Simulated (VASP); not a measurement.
Ti2Ag, 3 atoms in the cell. Symmetry: I4/mmm, No. 139, tetragonal system. The conventional cell has a = 2.945 Å, b = 2.945 Å, c = 11.824 Å, α = 90.00°, β = 90.00°, γ = 90.00°. Ti (site symmetry 4mm) has 8 Ti at 2.79 to 2.95 Å and 4 Ag at 2.91 Å within 3.7 Å. Within 3.9 Å of Ag (site symmetry 4/mmm) lie 10 Ti at 2.91 to 3.88 Å and 4 Ag at 2.95 Å. 

```yaml
Program: VASP 6.6.1
Task: single point
Functional: PBEsol
Potentials_or_basis: VASP PAW PBE potentials, release 64 (Ti_sv, Ag)
Cutoff: 500 eV
k_mesh: 8 × 8 × 8
Occupations: gaussian, width 0.1 eV
Spin: no spin polarisation
Dipole_correction: no
Further_INCAR_settings: ALGO = Normal; EDIFF = 1e-06; NBANDS = 24
```

Potentials or basis: VASP PAW PBE potentials, release 64 (Ti_sv, Ag).

Launch:

```sh
$ cat potpaw_PBE.64/Ti_sv/POTCAR potpaw_PBE.64/Ag/POTCAR > POTCAR
$ mpirun -np 1 vasp_std > vasp.out
```

Hardware: 1 thread of Oxide Virtual Turin-like Processor (shared host).

Question: Estimate the wall time of this run.

Answer: Run time: 4.7 min on 1 thread of Oxide Virtual Turin-like Processor, with other jobs on the host, peak memory 0.31 GiB. Counts: scf iterations 14, k points 59.
